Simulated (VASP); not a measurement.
# B2As3 (P6/mmm) in VASP: relaxation of cell and atoms with PBE

Aim: the relaxation of cell and atoms of B2As3 with PBE.

All numbers are computed with VASP 6.6.1; they aren't measurements. Logs are shortened: lines on timing, memory, paths and dates and some standing lists are left out, and cuts for length are marked.

### 1 The cell of the first run

It takes space group P6/mmm (No. 191, hexagonal). Conventional cell: a = 4.561 Å, b = 4.561 Å, c = 4.831 Å, α = 90.00°, β = 90.00°, γ = 120.00°. Within 3.5 Å of B (site symmetry -6m2) lie 3 B at 2.63 Å and 6 As at 2.75 Å. As (site symmetry mmm) has 4 As at 2.28 Å and 4 B at 2.75 Å within 3.0 Å.

The cell was generated, and may not be a known phase.

### 2 Relaxation of cell and atoms, PBE

Contents of INCAR:

```
PREC     = Accurate       # precision mode
ENCUT    = 500            # plane-wave cutoff, eV
EDIFF    = 1E-7           # SCF threshold, eV
ISMEAR   = 0              # smearing method
SIGMA    = 0.2            # smearing width, eV
LREAL    = False          # projectors in reciprocal space
LASPH    = True           # aspherical terms in the spheres
NELM     = 120            # most SCF steps
ALGO     = Normal         # electronic algorithm
ISIF     = 3              # what is computed and relaxed
LWAVE    = False          # write WAVECAR
LCHARG   = False          # write CHGCAR
GGA      = PE             # functional
IBRION   = 2              # ionic algorithm
NSW      = 36             # ionic steps
EDIFFG   = -0.08          # ionic threshold
GGA_COMPAT= False        
NELMIN   = 4
```

Contents of KPOINTS:

```
regular mesh
0
Gamma
  4 4 4
```

Contents of POSCAR:

```
B2As3
1.0
    4.5608060100      0.0000000000      0.0000000000
   -2.2804030100      3.9497738700      0.0000000000
    0.0000000000      0.0000000000      4.8314362700
B As
2 3
Direct
    0.3333333300      0.6666666700      0.5000000000
    0.6666666700      0.3333333300      0.5000000000
    0.5000000000      0.0000000000      0.0000000000
    0.0000000000      0.5000000000      0.0000000000
    0.5000000000      0.5000000000      0.0000000000
```

Potentials or basis: VASP PAW PBE potentials, release 64 (B, As).

Run with:

```sh
$ cat potpaw_PBE.64/B/POTCAR potpaw_PBE.64/As/POTCAR > POTCAR
$ mpirun -np 1 vasp_std > vasp.out
```

OUTCAR:

```text
PREC = Accurate
   ENCUT = 500
   EDIFF = 1E-7
   ISMEAR = 0
   LREAL = False
   LASPH = True
   NELM = 120
   ISIF = 3
   GGA = PE
   IBRION = 2
   NSW = 36
   EDIFFG = -0.08
   NELMIN = 4

 ion  position               nearest neighbor table
   1  0.333  0.667  0.500-
   2  0.667  0.333  0.500-
   3  0.500  0.000  0.000-   4 2.28   4 2.28   5 2.28   5 2.28
   4  0.000  0.500  0.000-   5 2.28   5 2.28   3 2.28   3 2.28
   5  0.500  0.500  0.000-   4 2.28   4 2.28   3 2.28   3 2.28

  LATTYP: Found a hexagonal cell.
 ALAT       =     4.5608060100
 C/A-ratio  =     1.0593382528

  Lattice vectors:

 A1 = (   4.5608060100,   0.0000000000,   0.0000000000)
 A2 = (  -2.2804030100,   3.9497738700,   0.0000000000)
 A3 = (   0.0000000000,   0.0000000000,   4.8314362700)

Analysis of symmetry for initial positions (statically):
=====================================================================
 Subroutine PRICEL returns:
 Original cell was already a primitive cell.

 Routine SETGRP: Setting up the symmetry group for a
 hexagonal supercell.

 Subroutine GETGRP returns: Found 24 space group operations
 (whereof 24 operations were pure point group operations)
 out of a pool of 24 trial point group operations.

The static configuration has the point symmetry D_6h.

Analysis of symmetry for dynamics (positions and initial velocities):
=====================================================================
 Subroutine PRICEL returns:
 Original cell was already a primitive cell.

 Routine SETGRP: Setting up the symmetry group for a
 hexagonal supercell.

 Subroutine GETGRP returns: Found 24 space group operations
 (whereof 24 operations were pure point group operations)
 out of a pool of 24 trial point group operations.

The dynamic configuration has the point symmetry D_6h.

 Subroutine INISYM returns: Found 24 space group operations
 (whereof 24 operations are pure point group operations),
 and found     1 'primitive' translations

----------------------------------------------------------------------------------------

                                     Primitive cell

  volume of cell :      87.0342

  direct lattice vectors                    reciprocal lattice vectors
     4.560806010  0.000000000  0.000000000     0.219259490  0.126589526  0.000000000
    -2.280403010  3.949773870  0.000000000     0.000000000  0.253179051  0.000000000
     0.000000000  0.000000000  4.831436270     0.000000000  0.000000000  0.206977790

  length of vectors
     4.560806010  4.560806016  4.831436270     0.253179051  0.253179051  0.206977790

  position of ions in fractional coordinates (direct lattice)
     0.333333330  0.666666670  0.500000000
     0.666666670  0.333333330  0.500000000
     0.500000000  0.000000000  0.000000000
     1.000000000  0.500000000  0.000000000
     0.500000000  0.500000000  0.000000000

  ion indices of the primitive-cell ions
   primitive index   ion index
                 1           1
                 2           2
                 3           3
                 4           4
                 5           5

----------------------------------------------------------------------------------------

 KPOINTS: regular mesh

Automatic generation of k-mesh.
 Grid dimensions read from file:
 generate k-points for:    4    4    4

 Generating k-lattice:

  Cartesian coordinates                     Fractional coordinates (reciprocal lattice)
     0.054814873  0.031647381  0.000000000     0.250000000 -0.000000000  0.000000000
     0.000000000  0.063294763  0.000000000     0.000000000  0.250000000  0.000000000
     0.000000000  0.000000000  0.051744447     0.000000000  0.000000000  0.250000000

  Length of vectors
     0.063294763  0.063294763  0.051744447

  Shift w.r.t. Gamma in fractional coordinates (k-lattice)
     0.000000000  0.000000000  0.000000000

 Subroutine IBZKPT returns following result:
 ===========================================

 Found     12 irreducible k-points:

 Following reciprocal coordinates:
            Coordinates               Weight
  0.000000  0.000000  0.000000      1.000000
  0.250000  0.000000  0.000000      6.000000
  0.500000  0.000000  0.000000      3.000000
  0.250000  0.250000  0.000000      6.000000
  0.000000  0.000000  0.250000      2.000000
  0.250000  0.000000  0.250000     12.000000
  0.500000  0.000000  0.250000      6.000000
  0.250000  0.250000  0.250000     12.000000
  0.000000  0.000000  0.500000      1.000000
  0.250000  0.000000  0.500000      6.000000
  0.500000  0.000000  0.500000      3.000000
  0.250000  0.250000  0.500000      6.000000
   k-points           NKPTS =     12   k-points in BZ     NKDIM =     12   number of bands    NBANDS=     14
   number of dos      NEDOS =    301   number of ions     NIONS =      5
   total plane-waves  NPLWV =  46656
   dimension x,y,z NGX =    36 NGY =   36 NGZ =   36
   dimension x,y,z NGXF=    72 NGYF=   72 NGZF=   72
   ions per type =               2   3
   NGX,Y,Z   is equivalent  to a cutoff of  13.12, 13.12, 12.39 a.u.
   NGXF,Y,Z  is equivalent  to a cutoff of  26.24, 26.24, 24.77 a.u.
 SYSTEM =  unknown system
   PREC   = accura    normal or accurate (medium, high low for compatibility)
   ISTART =      0    job   : 0-new  1-cont  2-samecut
   ICHARG =      2    charge: 1-file 2-atom 10-const
   ISPIN  =      1    spin polarized calculation?
   LNONCOLLINEAR =      F non collinear calculations
   LSORBIT =      F    spin-orbit coupling
   LASPH  =      T    aspherical Exc in radial PAW
   ENCUT  =  500.0 eV  36.75 Ry    6.06 a.u.   8.32  8.32  8.81*2*pi/ulx,y,z
   NELM   =    120;   NELMIN=  4; NELMDL= -5     # of ELM steps
   EDIFF  = 0.1E-06   stopping-criterion for ELM
   LREAL  =      F    real-space projection
   EDIFFG = -.8E-01   stopping-criterion for IOM
   NSW    =     36    number of steps for IOM
   IBRION =      2    ionic relax: 0-MD 1-quasi-New 2-CG
   NFREE  =      1    steps in history (QN), initial steepest desc. (CG)
   ISIF   =      3    stress and relaxation
   ISYM   =      2    0-nonsym 1-usesym 2-fastsym
   POTIM  = 0.5000    time-step for ionic-motion
   TEBEG  =    0.0;   TEEND  =   0.0 temperature during run
   PSTRESS=    0.0 pullay stress
   NELECT =      21.0000    total number of electrons
   NUPDOWN=      -1.0000    fix difference up-down
   EMIN   =  10.00;   EMAX   =-10.00  energy-range for DOS
   EFERMI =   0.00;   METHOD = LEGACY
   ISMEAR =     0;   SIGMA  =   0.20  broadening in eV -4-tet -1-fermi 0-gaus
   EFERMI_NEDOS =   21; number of points for ismear=-14 and -15
   IALGO  =     38    algorithm
   IMIX   =      4    mixing-type and parameters
     AMIX     =   0.40;   BMIX     =  1.00
     AMIX_MAG =   1.60;   BMIX_MAG =  1.00
  volume/ion in A,a.u.               =      17.41       117.47
  Fermi-wavevector in a.u.,A,eV,Ry     =   1.019181  1.925972 14.132773  1.038730
  Thomas-Fermi vector in A             =   2.152680
   LORBIT       =      0    0 simple, 1 ext, 2 COOP (PROOUT), +10 PAW based schemes
   GGA     = PE    functional components
   LHFCALC =     F    Hartree Fock is set to
   AEXX    =    0.0000 exact exchange contribution
   IVDW    =     0    specifies the selected vdW correction
   LEPSILON=     F    determine dielectric tensor
   LRPA    =     F    only Hartree local field effects (RPA)
 conjugate gradient relaxation of ions
 non-spin polarized calculation
 Gauss-broadening in eV      SIGMA  =   0.20
  energy-cutoff  :      500.00
  volume of cell :       87.03
 maximum number of plane-waves:      2226
 NGX is ok and might be reduce to    36

--------------------------------------- Ionic step        1  -------------------------------------------

 number of electron      20.9999999 magnetization

 Free energy of the ion-electron system (eV)
  ---------------------------------------------------
  ext. energy  EPLUGINS =         0.00000000
  ---------------------------------------------------
  free energy    TOTEN  =       -16.07419324 eV

  energy without entropy =      -16.01565897  energy(sigma->0) =      -16.04492610

------------------------ aborting loop because EDIFF is reached ----------------------------------------

  FORCE on cell =-STRESS in cart. coord.  units (eV):
  Direction    XX          YY          ZZ          XY          YZ          ZX
  --------------------------------------------------------------------------------------
  -------------------------------------------------------------------------------------
  Total       17.5128124     17.5128124     -2.4201522     -0.0000000      0.0000000      0.0000000
  in kB      322.3861607    322.3861613    -44.5515858     -0.0000004      0.0000000      0.0000000
  external PRESSURE =     200.0735787 kB  Pullay stress =       0.0000000 kB
[... 98 lines left out ...]
  FREE ENERGIE OF THE ION-ELECTRON SYSTEM (eV)
  ---------------------------------------------------
  free  energy   TOTEN  =       -18.5901144218 eV

  energy  without entropy=      -18.4938702932  energy(sigma->0) =      -18.54199236

 E-fermi :   4.5217     XC(G=0):  -9.5126

 val. band max:        4.4496287534   @ k =   0.2500   0.2500   0.5000
 cond. band min:       4.5353696708   @ k =   0.2500   0.0000   0.5000
 fundamental gap:      0.0857409174
 Fermi energy:         4.5217007453

 k-point     1 :       0.0000    0.0000    0.0000
  band No.  band energies     occupation
      1     -11.1802      2.00000
      2      -7.3947      2.00000
      3      -7.3947      2.00000
      4      -6.4021      2.00000
      5      -1.1911      2.00000
      6      -1.1911      2.00000
      7       3.7740      2.00000
      8       4.6494      0.36642
      9       4.7501      0.10632
     10       4.7501      0.10632
     11       6.6101      0.00000
     12       6.7537      0.00000
     13       8.9535      0.00000
     14       8.9535      0.00000
[... 171 lines left out ...]
 k-point    12 :       0.2500    0.2500    0.5000
  band No.  band energies     occupation
      1      -7.3714      2.00000
      2      -6.4126      2.00000
      3      -4.5533      2.00000
      4      -4.0202      2.00000
      5      -3.6731      2.00000
      6      -1.6740      2.00000
      7      -0.1994      2.00000
      8       1.7157      2.00000
      9       1.7710      2.00000
     10       3.2459      2.00000
     11       4.1424      1.99268
     12       4.4496      1.38969
     13       4.9769      0.00129
     14       6.6291      0.00000

[... ionic steps 4 to 7 ...]

--------------------------------------- Ionic step        8  -------------------------------------------

 number of electron      20.9999993 magnetization

------------------------ aborting loop because EDIFF is reached ----------------------------------------

  FORCE on cell =-STRESS in cart. coord.  units (eV):
  Direction    XX          YY          ZZ          XY          YZ          ZX
  --------------------------------------------------------------------------------------
  -------------------------------------------------------------------------------------
  Total       -0.1809967     -0.1809967     -4.0335438      0.0000000      0.0000000     -0.0000000
  in kB       -3.0353405     -3.0353405    -67.6430867      0.0000000      0.0000000     -0.0000000
  external PRESSURE =     -24.5712559 kB  Pullay stress =       0.0000000 kB
[... 63 lines left out ...]
  energy  without entropy=      -22.3357921012  energy(sigma->0) =      -22.35657172

--------------------------------------- Ionic step       10  -------------------------------------------

 number of electron      20.9999994 magnetization

 Free energy of the ion-electron system (eV)
  ---------------------------------------------------
  ext. energy  EPLUGINS =         0.00000000
  ---------------------------------------------------
  free energy    TOTEN  =       -22.43421516 eV

  energy without entropy =      -22.38547618  energy(sigma->0) =      -22.40984567

 E-fermi :   3.9480     XC(G=0):  -9.2533

 val. band max:        3.8823576076   @ k =   0.2500   0.0000   0.0000
 cond. band min:       3.9881697664   @ k =   0.5000   0.0000   0.5000
 fundamental gap:      0.1058121588
 Fermi energy:         3.9480259917

 k-point     1 :       0.0000    0.0000    0.0000
  band No.  band energies     occupation
      1     -10.9913      2.00000
      2      -7.0113      2.00000
      3      -7.0113      2.00000
      4      -5.9799      2.00000
      5      -1.0076      2.00000
      6      -1.0076      2.00000
      7       1.3999      2.00000
      8       3.7521      1.83415
      9       4.9034      0.00000
     10       5.2112      0.00000
     11       5.2112      0.00000
     12       6.6241      0.00000
     13       6.6243      0.00000
     14       6.7606      0.00000
[... 217 lines left out ...]
  FREE ENERGIE OF THE ION-ELECTRON SYSTEM (eV)
  ---------------------------------------------------
  free  energy   TOTEN  =       -22.4342151561 eV

  energy  without entropy=      -22.3854761807  energy(sigma->0) =      -22.40984567

 reached required accuracy - stopping structural energy minimisation
```

Wall time 4.8 min (1 thread of Intel Xeon 8481C, shared host); peak memory 0.21 GiB.

Results:

- Free energy: -22.4342 eV
- Relaxed volume: 18.67 Å³/atom
- Relaxed cell: a = 5.824 Å, b = 5.824 Å, c = 3.179 Å, α = 90.00°, β = 90.00°, γ = 120.00°
- Space group after relaxing (to 0.1 Å): P6/mmm (No. 191)
- Energy gained by relaxing: 1272.0 meV/atom
- Ionic steps: 10
- Pressure after relaxing: -0.6 GPa
- Band gap on the k mesh: zero (an odd number of electrons rules out a gap without spin polarisation)

The path:
| step | energy change (eV) | largest force (eV/Å) | pressure (GPa) | volume (Å³) |
| --- | --- | --- | --- | --- |
| 1 | 0.0000 | 0.0000 | 20.01 | 87.03 |
| 2 | -2.4915 | 0.0000 | -4.55 | 116.15 |
| 3 | -2.5159 | 0.0000 | -5.36 | 118.58 |
| 4 | -4.0957 | 0.0000 | -5.98 | 110.86 |
| 5 | -3.6296 | 0.0000 | 30.43 | 78.65 |
| 6 | -5.6748 | 0.0000 | -5.57 | 102.15 |
| 7 | -5.7051 | 0.0000 | 10.88 | 86.13 |
| 8 | -6.2930 | 0.0000 | -2.46 | 95.54 |
| 9 | -6.3032 | 0.0000 | 2.35 | 90.99 |
| 10 | -6.3600 | 0.0000 | -0.61 | 93.37 |

Final structure:
```xyz
5
Lattice="5.8237 0.0000 0.0000 -2.9119 5.0435 0.0000 0.0000 0.0000 3.1789" Properties=species:S:1:pos:R:3 pbc="T T T"
B     0.0000    3.3623    1.5895
B     2.9119    1.6812    1.5895
As    2.9119    0.0000    3.1789
As   -1.4559    2.5217    3.1789
As    1.4559    2.5217    3.1789
```

Levels at points of the mesh, in eV from the Fermi level:
| k point | band 8 | band 9 | band 10 | band 11 | band 12 | band 13 |
| --- | --- | --- | --- | --- | --- | --- |
| (0.00, 0.00, 0.00) | -0.20 | 0.96 | 1.26 | 1.26 | 2.68 | 2.68 |
| (0.50, 0.00, 0.00) | -1.86 | -1.56 | -0.94 | 1.34 | 2.02 | 2.43 |
| (0.00, 0.00, 0.50) | -5.20 | -2.60 | -2.60 | 0.07 | 0.07 | 2.63 |
| (0.50, 0.00, 0.50) | -2.53 | -2.05 | -0.75 | -0.56 | -0.24 | 0.04 |

Caveat: the k points lie up to 0.49 Å⁻¹ apart in the final cell, too coarse for converged energies and pressures of a metal; a cell axis changed by over 15 % at a fixed basis, so the end point is rough; an odd number of electrons without spin polarisation forces a metal; a magnetic or distorted state may lie lower.

The gap in the log of VASP goes by the Fermi energy; the results here count the filled bands.